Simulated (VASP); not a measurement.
# Ga7FeAs8 (F-43m) in VASP: single point with PBEsol+U

Aim: the single point of Ga7FeAs8 with PBEsol+U.

Everything below comes from runs of VASP 6.6.1. Logs are shortened: lines on timing, memory, paths and dates and some standing lists are left out, and cuts for length are marked.

## Step 1: The cell of the first run

The structure is cubic, space group F-43m (No. 216). Conventional cell: a = 11.307 Å, b = 11.307 Å, c = 11.307 Å, α = 90.00°, β = 90.00°, γ = 90.00°. Within 3.2 Å of Fe (site symmetry -43m) lie 4 As at 2.43 Å. Within 3.2 Å of Ga (site symmetry 2mm) lie 4 As at 2.45 Å. Within 3.2 Å of Ga (site symmetry -43m) lie 4 As at 2.45 Å. As (site symmetry 3m) has 1 Fe at 2.43 Å and 3 Ga at 2.45 Å within 3.2 Å. Within 3.2 Å of As (site symmetry 3m) lie 4 Ga at 2.45 Å.

## Step 2: Single point, PBEsol+U

INCAR reads:

```
PREC     = Accurate       # precision mode
ENCUT    = 520            # plane-wave cutoff, eV
EDIFF    = 1E-6           # SCF threshold, eV
ISMEAR   = 0              # smearing method
SIGMA    = 0.05           # smearing width, eV
LREAL    = Auto         
LASPH    = T              # aspherical terms in the spheres
NELM     = 150            # most SCF steps
ALGO     = Normal         # electronic algorithm
ISIF     = 2              # what is computed and relaxed
LWAVE    = F              # write WAVECAR
LCHARG   = F              # write CHGCAR
LMAXMIX  = 4              # l up to which the mixer works
LDAU     = T              # DFT+U
LDAUTYPE = 2            
LDAUL    = 2 -1 -1        # shell
LDAUU    = 4 0 0          # U, eV
LDAUJ    = 0 0 0        
LDAUPRINT= 1            
GGA      = PS             # functional
NBANDS   = 84             # bands
```

KPOINTS reads:

```
Automatic mesh
0
Gamma
  3 3 3
```

POSCAR reads:

```
Ga7FeAs8
1.0
    0.0000000000      5.6537000000      5.6537000000
    5.6537000000      0.0000000000      5.6537000000
    5.6537000000      5.6537000000      0.0000000000
Fe Ga As
1 7 8
Direct
    0.0000000000      1.0000000000      0.0000000000
    0.0006835677      0.0006835677      0.4993164323
    0.0006835677      0.4993164323      0.0006835677
    0.0006835677      0.4993164323      0.4993164323
    0.4993164323      0.0006835677      0.0006835677
    0.4993164323      0.0006835677      0.4993164323
    0.4993164323      0.4993164323      0.0006835677
    0.5000000000      0.5000000000      0.5000000000
    0.1242158626      0.1242158626      0.1242158626
    0.1242158626      0.1242158626      0.6273524122
    0.1242158626      0.6273524122      0.1242158626
    0.1246499955      0.6251166682      0.6251166682
    0.6273524122      0.1242158626      0.1242158626
    0.6251166682      0.1246499955      0.6251166682
    0.6251166682      0.6251166682      0.1246499955
    0.6251166682      0.6251166682      0.6251166682
```

Potentials or basis: VASP PAW PBE potentials, release 64 (Fe, Ga_d, As).

Run with:

```sh
$ cat potpaw_PBE.64/Fe/POTCAR potpaw_PBE.64/Ga_d/POTCAR potpaw_PBE.64/As/POTCAR > POTCAR
$ mpirun -np 1 vasp_std > vasp.out
```

OUTCAR:

```text
PREC = Accurate
   ENCUT = 520
   EDIFF = 1E-6
   ISMEAR = 0
   LREAL = Auto
   LASPH = T
   NELM = 150
   ISIF = 2
   GGA = PS

 ion  position               nearest neighbor table
   1  0.000  0.000  0.000-  10 2.43  11 2.43  13 2.43   9 2.43
   2  0.001  0.001  0.499-   9 2.45  10 2.45  12 2.45  14 2.45
   3  0.001  0.499  0.001-   9 2.45  11 2.45  12 2.45  15 2.45
   4  0.001  0.499  0.499-  10 2.45  11 2.45  16 2.45  12 2.45
   5  0.499  0.001  0.001-   9 2.45  13 2.45  14 2.45  15 2.45
   6  0.499  0.001  0.499-  10 2.45  13 2.45  16 2.45  14 2.45
[... 8 lines left out ...]
  15  0.625  0.625  0.125-   8 2.45   5 2.45   3 2.45   7 2.45
  16  0.625  0.625  0.625-   8 2.45   6 2.45   7 2.45   4 2.45

  LATTYP: Found a face centered cubic cell.
 ALAT       =    11.3074000000

  Lattice vectors:

 A1 = (   0.0000000000,   5.6537000000,   5.6537000000)
 A2 = (   5.6537000000,   0.0000000000,   5.6537000000)
 A3 = (   5.6537000000,   5.6537000000,   0.0000000000)

Analysis of symmetry for initial positions (statically):
=====================================================================
 Subroutine PRICEL returns:
 Original cell was already a primitive cell.

 Routine SETGRP: Setting up the symmetry group for a
 face centered cubic supercell.

 Subroutine GETGRP returns: Found 24 space group operations
 (whereof 24 operations were pure point group operations)
 out of a pool of 48 trial point group operations.

The static configuration has the point symmetry T_d .

Analysis of symmetry for dynamics (positions and initial velocities):
=====================================================================
 Subroutine PRICEL returns:
 Original cell was already a primitive cell.

 Routine SETGRP: Setting up the symmetry group for a
 face centered cubic supercell.

 Subroutine GETGRP returns: Found 24 space group operations
 (whereof 24 operations were pure point group operations)
 out of a pool of 48 trial point group operations.

The dynamic configuration has the point symmetry T_d .

 Subroutine INISYM returns: Found 24 space group operations
 (whereof 24 operations are pure point group operations),
 and found     1 'primitive' translations

----------------------------------------------------------------------------------------

                                     Primitive cell

  volume of cell :     361.4334

  direct lattice vectors                    reciprocal lattice vectors
     0.000000000  5.653700000  5.653700000    -0.088437660  0.088437660  0.088437660
     5.653700000  0.000000000  5.653700000     0.088437660 -0.088437660  0.088437660
     5.653700000  5.653700000  0.000000000     0.088437660  0.088437660 -0.088437660

  length of vectors
     7.995539218  7.995539218  7.995539218     0.153178521  0.153178521  0.153178521

  position of ions in fractional coordinates (direct lattice)
     0.000000000  0.000000000  0.000000000
     0.000683568  0.000683568  0.499316432
     0.000683568  0.499316432  0.000683568
     0.000683568  0.499316432  0.499316432
     0.499316432  0.000683568  0.000683568
     0.499316432  0.000683568  0.499316432
[... 8 lines left out ...]
     0.625116668  0.625116668  0.124649996
     0.625116668  0.625116668  0.625116668

  ion indices of the primitive-cell ions
   primitive index   ion index
                 1           1
                 2           2
                 3           3
                 4           4
                 5           5
                 6           6
[... 8 lines left out ...]
                15          15
                16          16

----------------------------------------------------------------------------------------

[... 41 lines left out ...]
   ICHARG =      2    charge: 1-file 2-atom 10-const
   ISPIN  =      1    spin polarized calculation?
   LNONCOLLINEAR =      F non collinear calculations
   LSORBIT =      F    spin-orbit coupling
   LASPH  =      T    aspherical Exc in radial PAW
   ENCUT  =  520.0 eV  38.22 Ry    6.18 a.u.  14.87 14.87 14.87*2*pi/ulx,y,z
   NELM   =    150;   NELMIN=  2; NELMDL= -5     # of ELM steps
   EDIFF  = 0.1E-05   stopping-criterion for ELM
   LREAL  =      T    real-space projection
   EDIFFG = 0.1E-04   stopping-criterion for IOM
   NSW    =      0    number of steps for IOM
   IBRION =     -1    ionic relax: 0-MD 1-quasi-New 2-CG
   NFREE  =      0    steps in history (QN), initial steepest desc. (CG)
   ISIF   =      2    stress and relaxation
   ISYM   =      2    0-nonsym 1-usesym 2-fastsym
   POTIM  = 0.5000    time-step for ionic-motion
   TEBEG  =    0.0;   TEEND  =   0.0 temperature during run
   PSTRESS=    0.0 pullay stress
   NELECT =     139.0000    total number of electrons
   NUPDOWN=      -1.0000    fix difference up-down
   EMIN   =  10.00;   EMAX   =-10.00  energy-range for DOS
   EFERMI =   0.00;   METHOD = LEGACY
   ISMEAR =     0;   SIGMA  =   0.05  broadening in eV -4-tet -1-fermi 0-gaus
   EFERMI_NEDOS =   21; number of points for ismear=-14 and -15
   IALGO  =     38    algorithm
   IMIX   =      4    mixing-type and parameters
     AMIX     =   0.40;   BMIX     =  1.00
     AMIX_MAG =   1.60;   BMIX_MAG =  1.00
  volume/ion in A,a.u.               =      22.59       152.44
  Fermi-wavevector in a.u.,A,eV,Ry     =   1.190521  2.249758 19.284080  1.417340
  Thomas-Fermi vector in A             =   2.326604
   LORBIT       =      0    0 simple, 1 ext, 2 COOP (PROOUT), +10 PAW based schemes
 LDA+U is selected, type is set to LDAUTYPE =  2
   angular momentum for each species LDAUL =     2   -1   -1
   U (eV)           for each species LDAUU =   4.0  0.0  0.0
   J (eV)           for each species LDAUJ =   0.0  0.0  0.0
   GGA     = PS    functional components
   LHFCALC =     F    Hartree Fock is set to
   AEXX    =    0.0000 exact exchange contribution
   IVDW    =     0    specifies the selected vdW correction
   LEPSILON=     F    determine dielectric tensor
   LRPA    =     F    only Hartree local field effects (RPA)
 non-spin polarized calculation
 Gauss-broadening in eV      SIGMA  =   0.05
  energy-cutoff  :      520.00
  volume of cell :      361.43
 maximum number of plane-waves:      9735
   NGX = 29   NGY = 29   NGZ = 29

atom =   1  type =  1  l = 2

 onsite density matrix

spin component  1

  0.4588  0.0000  0.0000  0.0000 -0.0000
  0.0000  0.4588  0.0000  0.0000  0.0000
  0.0000  0.0000  0.9080 -0.0000  0.0000
  0.0000  0.0000 -0.0000  0.4588  0.0000
 -0.0000  0.0000  0.0000  0.0000  0.9080

spin component  2

  0.4588  0.0000  0.0000  0.0000 -0.0000
  0.0000  0.4588  0.0000  0.0000  0.0000
  0.0000  0.0000  0.9080 -0.0000  0.0000
  0.0000  0.0000 -0.0000  0.4588  0.0000
 -0.0000  0.0000  0.0000  0.0000  0.9080

 occupancies and eigenvectors

  o =  0.4588  v =  1.0000  0.0000  0.0000  0.0000  0.0000  0.0000  0.0000  0.0000  0.0000  0.0000      0.0000  0.0000  0.0000  0.0000  0.0000  0.0000  0.0000  0.0000  0.0000  0.0000
  o =  0.4588  v =  0.0000  0.0000  0.0000  0.0000  0.0000  1.0000  0.0000  0.0000  0.0000  0.0000      0.0000  0.0000  0.0000  0.0000  0.0000  0.0000  0.0000  0.0000  0.0000  0.0000
  o =  0.4588  v =  0.0000  0.8276 -0.0000 -0.5614  0.0000  0.0000  0.0000  0.0000  0.0000  0.0000      0.0000  0.0000  0.0000  0.0000  0.0000  0.0000  0.0000  0.0000  0.0000  0.0000
  o =  0.4588  v =  0.0000  0.0000  0.0000  0.0000  0.0000  0.0000  0.8276 -0.0000 -0.5614  0.0000      0.0000  0.0000  0.0000  0.0000  0.0000  0.0000  0.0000  0.0000  0.0000  0.0000
  o =  0.4588  v =  0.0000 -0.5614  0.0000 -0.8276  0.0000  0.0000  0.0000  0.0000  0.0000  0.0000      0.0000  0.0000  0.0000  0.0000  0.0000  0.0000  0.0000  0.0000  0.0000  0.0000
  o =  0.4588  v =  0.0000  0.0000  0.0000  0.0000  0.0000  0.0000 -0.5614  0.0000 -0.8276  0.0000      0.0000  0.0000  0.0000  0.0000  0.0000  0.0000  0.0000  0.0000  0.0000  0.0000
  o =  0.9080  v =  0.0000  0.0000  0.0000  0.0000  0.0000  0.0000 -0.0000 -1.0000  0.0000  0.0014      0.0000  0.0000  0.0000  0.0000  0.0000  0.0000  0.0000  0.0000  0.0000  0.0000
  o =  0.9080  v =  0.0000 -0.0000 -1.0000  0.0000  0.0014  0.0000  0.0000  0.0000  0.0000  0.0000      0.0000  0.0000  0.0000  0.0000  0.0000  0.0000  0.0000  0.0000  0.0000  0.0000
  o =  0.9080  v =  0.0000  0.0000  0.0014  0.0000  1.0000  0.0000  0.0000  0.0000  0.0000  0.0000      0.0000  0.0000  0.0000  0.0000  0.0000  0.0000  0.0000  0.0000  0.0000  0.0000
  o =  0.9080  v =  0.0000  0.0000  0.0000  0.0000  0.0000  0.0000  0.0000  0.0014  0.0000  1.0000      0.0000  0.0000  0.0000  0.0000  0.0000  0.0000  0.0000  0.0000  0.0000  0.0000

 number of electron     138.9999972 magnetization

 Free energy of the ion-electron system (eV)
  ---------------------------------------------------
  ext. energy  EPLUGINS =         0.00000000
  ---------------------------------------------------
  free energy    TOTEN  =       -71.74080438 eV

  energy without entropy =      -71.71468920  energy(sigma->0) =      -71.72774679

 E-fermi :   3.6329     XC(G=0):  -9.7523

 val. band max:        3.6263846808   @ k =   0.3333   0.3333   0.0000
 cond. band min:       3.6412851509   @ k =  -0.3333   0.3333   0.0000
 fundamental gap:      0.0149004700
 Fermi energy:         3.6328513371

 k-point     1 :       0.0000    0.0000    0.0000
  band No.  band energies     occupation
      1     -11.2596      2.00000
      2     -11.2596      2.00000
      3     -11.2596      2.00000
      4     -11.2436      2.00000
      5     -11.2214      2.00000
      6     -11.2214      2.00000
[... 325 lines left out ...]
     80       7.3793      0.00000
     81       7.4915      0.00000
 [bands above 81 left out]

------------------------ aborting loop because EDIFF is reached ----------------------------------------

  FORCE on cell =-STRESS in cart. coord.  units (eV):
  Direction    XX          YY          ZZ          XY          YZ          ZX
  --------------------------------------------------------------------------------------
  -------------------------------------------------------------------------------------
  Total       -3.1643873     -3.1643873     -3.1643873     -0.0000000      0.0000000     -0.0000000
  in kB      -14.0272308    -14.0272308    -14.0272308     -0.0000000      0.0000000     -0.0000000
  external PRESSURE =     -14.0272308 kB  Pullay stress =       0.0000000 kB

 VOLUME and BASIS-vectors are now :
 -----------------------------------------------------------------------------
  energy-cutoff  :      520.00
  volume of cell :      361.43
      direct lattice vectors                 reciprocal lattice vectors
     0.000000000  5.653700000  5.653700000    -0.088437660  0.088437660  0.088437660
     5.653700000  0.000000000  5.653700000     0.088437660 -0.088437660  0.088437660
     5.653700000  5.653700000  0.000000000     0.088437660  0.088437660 -0.088437660

 POSITION                                       TOTAL-FORCE (eV/Angst)
 -----------------------------------------------------------------------------------
      0.00000      0.00000      0.00000         0.000000      0.000000      0.000000
      2.82685      2.82685      0.00773         0.000000      0.000000     -0.149939
      2.82685      0.00773      2.82685         0.000000     -0.149939      0.000000
      5.64597      2.82685      2.82685         0.149939      0.000000      0.000000
      0.00773      2.82685      2.82685        -0.149939      0.000000      0.000000
      2.82685      5.64597      2.82685         0.000000      0.149939      0.000000
[... 8 lines left out ...]
      4.23896      4.23896      7.06844         0.006555      0.006555     -0.006555
      7.06844      7.06844      7.06844        -0.006555     -0.006555     -0.006555
 -----------------------------------------------------------------------------------
    total drift:                                0.000000      0.000000      0.000001

  FREE ENERGIE OF THE ION-ELECTRON SYSTEM (eV)
  ---------------------------------------------------
  free  energy   TOTEN  =       -71.7408043846 eV

  energy  without entropy=      -71.7146892016  energy(sigma->0) =      -71.72774679
```

It took 5 min on 1 thread of Intel Xeon Platinum 8488C (Sapphire Rapids), shared host; peak memory 0.51 GiB.

Results:

* Free energy: -71.7408 eV
* Pressure: -1.4 GPa
* Largest force: 1.152 eV/Å
* Band gap on the k mesh: zero (an odd number of electrons rules out a gap without spin polarisation)

Forces in eV/Å, atoms in the order of the input:
```
Fe   0.000  0.000  0.000
Ga   0.000  0.000 -0.150
Ga   0.000 -0.150  0.000
Ga   0.150  0.000  0.000
Ga  -0.150  0.000  0.000
Ga   0.000  0.150  0.000
Ga   0.000  0.000  0.150
Ga   0.000  0.000  0.000
As  -0.665 -0.665 -0.665
As   0.665  0.665 -0.665
As   0.665 -0.665  0.665
As  -0.007  0.007  0.007
As  -0.665  0.665  0.665
As   0.007 -0.007  0.007
As   0.007  0.007 -0.007
As  -0.007 -0.007 -0.007
```

Eigenvalues of the final occupation matrices:
```csv
site,spin,trace,eigenvalues
site 1 d,1,3.19,0.46 0.46 0.46 0.91 0.91
site 1 d,2,3.19,0.46 0.46 0.46 0.91 0.91
```

Caveat: the PAW data sets were made with another functional, which shifts forces and pressure a little; an odd number of electrons without spin polarisation forces a metal; a magnetic or distorted state may lie lower; the run has no spin polarisation; U without spin polarisation on a metal has little footing; the U is typed as a test and isn't derived for this compound. Spin polarisation is off, so any magnetic state and its effect on volume and gap are missing.
